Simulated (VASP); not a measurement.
# CdSb2S4 (I-4) in VASP: single point with LDA

Aim: the single point of CdSb2S4 with LDA.

All numbers are computed with VASP 6.6.1; they aren't measurements. Logs are shortened: lines on timing, memory, paths and dates and some standing lists are left out, and cuts for length are marked.

### 1 The cell of the first run

The structure is tetragonal, space group I-4 (No. 82). Conventional cell: a = 5.825 Å, b = 5.825 Å, c = 10.524 Å, α = 90.00°, β = 90.00°, γ = 90.00°. Sb (site symmetry -4) has 4 S at 2.43 Å within 3.2 Å. Sb (site symmetry -4) has 4 S at 2.40 Å within 3.2 Å. Within 3.5 Å of Cd (site symmetry -4) lie 4 S at 2.63 Å. Within 3.2 Å of S (site symmetry 1) lie 2 Sb at 2.40 to 2.43 Å and 1 Cd at 2.63 Å.

### 2 Single point, LDA

POSCAR reads:

```
CdSb2S4
1.0
    0.0000000000      5.8249060000      0.0000000000
    5.8249060000      0.0000000000      0.0000000000
    2.9124530000      2.9124530000     -5.2618450000
Sb Cd S
2 1 4
Direct
    0.5000000000      0.5000000000      0.0000000000
    0.7500000000      0.2500000000      0.5000000000
    0.0000000000      0.0000000000      0.0000000000
    0.4000000000      0.4100000000      0.7200000000
    0.5900000000      0.1200000000      0.2800000000
    0.8800000000      0.8700000000      0.7200000000
    0.1300000000      0.6000000000      0.2800000000
```

INCAR.step1 reads:

```
  ALGO = Normal
  EDIFF = 1E-6
  ENCUT = 400
  GGA = CA
  GGA_COMPAT = False
  ISIF = 2
  ISMEAR = -1
  LASPH = True
  LCHARG = True
  LORBIT = 11
  LREAL = False
  LWAVE = False
  NBANDS = 32
  NEDOS = 2001
  NELM = 120
  PREC = Accurate
  SIGMA = 0.1
```

KPOINTS.step1 reads:

```
k-points
0
Gamma
  7 7 7
```

INCAR.step2 reads:

```
  ALGO = Normal
  EDIFF = 1E-6
  ENCUT = 400
  GGA = CA
  GGA_COMPAT = False
  ICHARG = 11
  ISIF = 2
  ISMEAR = -5
  LASPH = True
  LCHARG = False
  LORBIT = 11
  LREAL = False
  LWAVE = False
  NEDOS = 1001
  NELM = 120
  PREC = Accurate
  SIGMA = 0.1
```

KPOINTS.step2 reads:

```
k-points
0
Gamma
  11 11 11
```

Potentials or basis: VASP PAW LDA potentials, release 64 (Sb, Cd, S).

Launch:

```bash
$ cat potpaw_LDA.64/Sb/POTCAR potpaw_LDA.64/Cd/POTCAR potpaw_LDA.64/S/POTCAR > POTCAR
$ cp INCAR.step1 INCAR
$ cp KPOINTS.step1 KPOINTS
$ mpirun -np 1 vasp_std > vasp.out
$ cp INCAR.step2 INCAR
$ cp KPOINTS.step2 KPOINTS
$ mpirun -np 1 vasp_std > vasp.out
```

OUTCAR:

```text
EDIFF = 1E-6
   ENCUT = 400
   GGA = CA
   ICHARG = 11
   ISIF = 2
   ISMEAR = -5
   LASPH = True
   LORBIT = 11
   LREAL = False
   NELM = 120
   PREC = Accurate

 ion  position               nearest neighbor table
   1  0.500  0.500  0.000-   6 2.43   7 2.43   4 2.43   5 2.43
   2  0.750  0.250  0.500-   4 2.40   5 2.40   6 2.40   7 2.40
   3  0.000  0.000  0.000-   4 2.63   5 2.63   6 2.63   7 2.63
   4  0.400  0.410  0.720-   2 2.40   1 2.43   3 2.63
   5  0.590  0.120  0.280-   2 2.40   1 2.43   3 2.63
   6  0.880  0.870  0.720-   2 2.40   1 2.43   3 2.63
   7  0.130  0.600  0.280-   2 2.40   1 2.43   3 2.63

  LATTYP: Found a body centered tetragonal cell.
 ALAT       =     5.8249060000
 C/A-ratio  =     1.8066712150

  Lattice vectors:

 A1 = (  -2.9124530000,   2.9124530000,   5.2618450000)
 A2 = (   2.9124530000,  -2.9124530000,   5.2618450000)
 A3 = (   2.9124530000,   2.9124530000,  -5.2618450000)

Analysis of symmetry for initial positions (statically):
=====================================================================
 Subroutine PRICEL returns:
 Original cell was already a primitive cell.

 Routine SETGRP: Setting up the symmetry group for a
 body centered tetragonal supercell.

 Subroutine GETGRP returns: Found  4 space group operations
 (whereof  4 operations were pure point group operations)
 out of a pool of 16 trial point group operations.

The static configuration has the point symmetry S_4 .

Analysis of symmetry for dynamics (positions and initial velocities):
=====================================================================
 Subroutine PRICEL returns:
 Original cell was already a primitive cell.

 Routine SETGRP: Setting up the symmetry group for a
 body centered tetragonal supercell.

 Subroutine GETGRP returns: Found  4 space group operations
 (whereof  4 operations were pure point group operations)
 out of a pool of 16 trial point group operations.

The dynamic configuration has the point symmetry S_4 .

 Subroutine INISYM returns: Found  4 space group operations
 (whereof  4 operations are pure point group operations),
 and found     1 'primitive' translations

----------------------------------------------------------------------------------------

                                     Primitive cell

  volume of cell :     178.5319

  direct lattice vectors                    reciprocal lattice vectors
     0.000000000  5.824906000  0.000000000     0.000000000  0.171676590  0.095023704
     5.824906000  0.000000000  0.000000000     0.171676590  0.000000000  0.095023704
     2.912453000  2.912453000 -5.261845000     0.000000000  0.000000000 -0.190047407

  length of vectors
     5.824906000  5.824906000  6.682198572     0.196220172  0.196220172  0.190047407

  position of ions in fractional coordinates (direct lattice)
     0.500000000  0.500000000  0.000000000
     0.750000000  0.250000000  0.500000000
     0.000000000  0.000000000  0.000000000
     0.400000000  0.410000000  0.720000000
     0.590000000  0.120000000  0.280000000
     0.880000000  0.870000000  0.720000000
     0.130000000  0.600000000  0.280000000

  ion indices of the primitive-cell ions
   primitive index   ion index
                 1           1
                 2           2
                 3           3
                 4           4
                 5           5
                 6           6
                 7           7

----------------------------------------------------------------------------------------

 KPOINTS: k-points

Automatic generation of k-mesh.
 Grid dimensions read from file:
 generate k-points for:   11   11   11

 Generating k-lattice:

  Cartesian coordinates                     Fractional coordinates (reciprocal lattice)
     0.000000000  0.015606963  0.008638519     0.090909091  0.000000000  0.000000000
     0.015606963  0.000000000  0.008638519     0.000000000  0.090909091  0.000000000
     0.000000000  0.000000000 -0.017277037     0.000000000  0.000000000  0.090909091

  Length of vectors
     0.017838197  0.017838197  0.017277037

  Shift w.r.t. Gamma in fractional coordinates (k-lattice)
     0.000000000  0.000000000  0.000000000

 TETIRR: Found   3285 inequivalent tetrahedra from     7986

 Subroutine IBZKPT returns following result:
 ===========================================

 Found    186 irreducible k-points:

 Following reciprocal coordinates:
            Coordinates               Weight
  0.000000  0.000000  0.000000      1.000000
  0.090909  0.000000 -0.000000      8.000000
  0.181818  0.000000 -0.000000      8.000000
  0.272727  0.000000  0.000000      8.000000
  0.363636  0.000000  0.000000      8.000000
  0.454545  0.000000 -0.000000      8.000000
[... 16 lines left out ...]
 -0.090909  0.181818 -0.000000      8.000000
 -0.090909  0.090909  0.000000      4.000000
 [... further k-points ...]
   k-points           NKPTS =    186   k-points in BZ     NKDIM =    186   number of bands    NBANDS=     27
   number of dos      NEDOS =   1001   number of ions     NIONS =      7
   total plane-waves  NPLWV =  76800
   dimension x,y,z NGX =    40 NGY =   40 NGZ =   48
   dimension x,y,z NGXF=    80 NGYF=   80 NGZF=   96
   ions per type =               2   1   4
   NGX,Y,Z   is equivalent  to a cutoff of  11.42, 11.42, 11.94 a.u.
   NGXF,Y,Z  is equivalent  to a cutoff of  22.83, 22.83, 23.88 a.u.
 SYSTEM =  unknown system
   PREC   = accura    normal or accurate (medium, high low for compatibility)
   ISTART =      0    job   : 0-new  1-cont  2-samecut
   ICHARG =     11    charge: 1-file 2-atom 10-const
   ISPIN  =      1    spin polarized calculation?
   LNONCOLLINEAR =      F non collinear calculations
   LSORBIT =      F    spin-orbit coupling
   LASPH  =      T    aspherical Exc in radial PAW
   ENCUT  =  400.0 eV  29.40 Ry    5.42 a.u.   9.50  9.50 10.90*2*pi/ulx,y,z
   NELM   =    120;   NELMIN=  2; NELMDL=  0     # of ELM steps
   EDIFF  = 0.1E-05   stopping-criterion for ELM
   LREAL  =      F    real-space projection
   EDIFFG = 0.1E-04   stopping-criterion for IOM
   NSW    =      0    number of steps for IOM
   IBRION =     -1    ionic relax: 0-MD 1-quasi-New 2-CG
   NFREE  =      0    steps in history (QN), initial steepest desc. (CG)
   ISIF   =      2    stress and relaxation
   ISYM   =      2    0-nonsym 1-usesym 2-fastsym
   POTIM  = 0.5000    time-step for ionic-motion
   TEBEG  =    0.0;   TEEND  =   0.0 temperature during run
   PSTRESS=    0.0 pullay stress
   NELECT =      46.0000    total number of electrons
   NUPDOWN=      -1.0000    fix difference up-down
   EMIN   =  10.00;   EMAX   =-10.00  energy-range for DOS
   EFERMI =   0.00;   METHOD = LEGACY
   ISMEAR =    -5;   SIGMA  =   0.10  broadening in eV -4-tet -1-fermi 0-gaus
   EFERMI_NEDOS =   21; number of points for ismear=-14 and -15
   IALGO  =     38    algorithm
   IMIX   =      4    mixing-type and parameters
     AMIX     =   0.40;   BMIX     =  1.00
     AMIX_MAG =   1.60;   BMIX_MAG =  1.00
  volume/ion in A,a.u.               =      25.50       172.11
  Fermi-wavevector in a.u.,A,eV,Ry     =   1.041731  1.968586 14.765082  1.085203
  Thomas-Fermi vector in A             =   2.176365
   LORBIT       =     11    0 simple, 1 ext, 2 COOP (PROOUT), +10 PAW based schemes
   GGA     = CA    functional components
   LHFCALC =     F    Hartree Fock is set to
   AEXX    =    0.0000 exact exchange contribution
   IVDW    =     0    specifies the selected vdW correction
   LEPSILON=     F    determine dielectric tensor
   LRPA    =     F    only Hartree local field effects (RPA)
 non-spin polarized calculation
 Fermi weights with tetrahedron method with Bloechl corrections
  energy-cutoff  :      400.00
  volume of cell :      178.53
 maximum number of plane-waves:      3290
 NGX is ok and might be reduce to    40

 number of electron      45.9999991 magnetization

 Free energy of the ion-electron system (eV)
  ---------------------------------------------------
  ext. energy  EPLUGINS =         0.00000000
  ---------------------------------------------------
  free energy    TOTEN  =       -28.43280975 eV

  energy without entropy =      -28.43280975  energy(sigma->0) =      -28.43280975

 E-fermi :   5.1394     XC(G=0):  -9.4193

 val. band max:        5.1606206589   @ k =   0.3636   0.0000   0.1818
 cond. band min:       5.0800510961   @ k =   0.0000   0.0000   0.4545
 fundamental gap:     -0.0805695628
 Fermi energy:         5.1394085067

 k-point     1 :       0.0000    0.0000    0.0000
  band No.  band energies     occupation
      1     -10.6610      2.00000
      2      -8.6674      2.00000
      3      -8.6674      2.00000
      4      -8.5141      2.00000
      5      -6.2401      2.00000
      6      -4.2987      2.00000
[... 19 lines left out ...]
     26       6.5620      0.00000
     27       6.6727      0.00000

 k-point     2 :       0.0909    0.0000   -0.0000
  band No.  band energies     occupation
      1     -10.6360      2.00000
      2      -8.7084      2.00000
      3      -8.6756      2.00000
      4      -8.5338      2.00000
      5      -6.1792      2.00000
      6      -4.3018      2.00000
[... 652 lines left out ...]
 k-point    24 :      -0.0909    0.0909    0.0000
  band No.  band energies     occupation
      1     -10.6245      2.00000
      2      -8.7352      2.00000
      3      -8.6868      2.00000
      4      -8.5187      2.00000
      5      -6.1636      2.00000
      6      -4.3048      2.00000
[... 19 lines left out ...]
     26       6.5598      0.00000
     27       6.8696      0.00000

 [... further k-points ...]

------------------------ aborting loop because EDIFF is reached ----------------------------------------

  FORCE on cell =-STRESS in cart. coord.  units (eV):
  Direction    XX          YY          ZZ          XY          YZ          ZX
  --------------------------------------------------------------------------------------
  -------------------------------------------------------------------------------------
  Total       11.9849889     11.9849889     11.2188390      0.0000000      0.0000000      0.0000000
  in kB      107.5554259    107.5554259    100.6798600      0.0000000      0.0000000      0.0000000
  external PRESSURE =     105.2635706 kB  Pullay stress =       0.0000000 kB

 VOLUME and BASIS-vectors are now :
 -----------------------------------------------------------------------------
  energy-cutoff  :      400.00
  volume of cell :      178.53
      direct lattice vectors                 reciprocal lattice vectors
     0.000000000  5.824906000  0.000000000     0.000000000  0.171676590  0.095023704
     5.824906000  0.000000000  0.000000000     0.171676590  0.000000000  0.095023704
     2.912453000  2.912453000 -5.261845000     0.000000000  0.000000000 -0.190047407

 POSITION                                       TOTAL-FORCE (eV/Angst)
 -----------------------------------------------------------------------------------
      2.91245      2.91245      0.00000        -0.000000      0.000000      0.000000
      2.91245      5.82491     -2.63092        -0.000000      0.000000      0.000000
      0.00000      0.00000      0.00000        -0.000000      0.000000      0.000000
      4.48518      4.42693     -3.78853         0.097159     -2.550677     -0.206900
      1.51448      4.25218     -1.47332        -2.550677     -0.097159      0.206900
      7.16463      7.22288     -3.78853        -0.097159      2.550677     -0.206900
      4.31043      1.57272     -1.47332         2.550677      0.097159      0.206900
 -----------------------------------------------------------------------------------
    total drift:                                0.000002     -0.000003     -0.000001

  FREE ENERGIE OF THE ION-ELECTRON SYSTEM (eV)
  ---------------------------------------------------
  free  energy   TOTEN  =       -28.4328097520 eV

  energy  without entropy=      -28.4328097520  energy(sigma->0) =      -28.43280975

 total charge

# of ion       s       p       d       tot
------------------------------------------
    1        1.344   1.025   0.099   2.468
    2        1.343   1.052   0.111   2.506
    3        0.430   0.266   9.541  10.238
    4        1.376   2.346   0.000   3.723
    5        1.376   2.346   0.000   3.723
    6        1.376   2.346   0.000   3.723
    7        1.376   2.346   0.000   3.723
--------------------------------------------------
tot          8.623  11.730   9.751  30.104
```

Wall time 13 min (1 thread of Intel Xeon 8259CL, shared host); peak memory 0.63 GiB.

Results:

| Property | Result |
| --- | --- |
| Valence electrons inside the program's atomic spheres | Sb 2.47, 2.51; Cd 10.24; S 3.72 |

Caveat: spin-orbit coupling is left out, which moves the levels of the heavy elements.
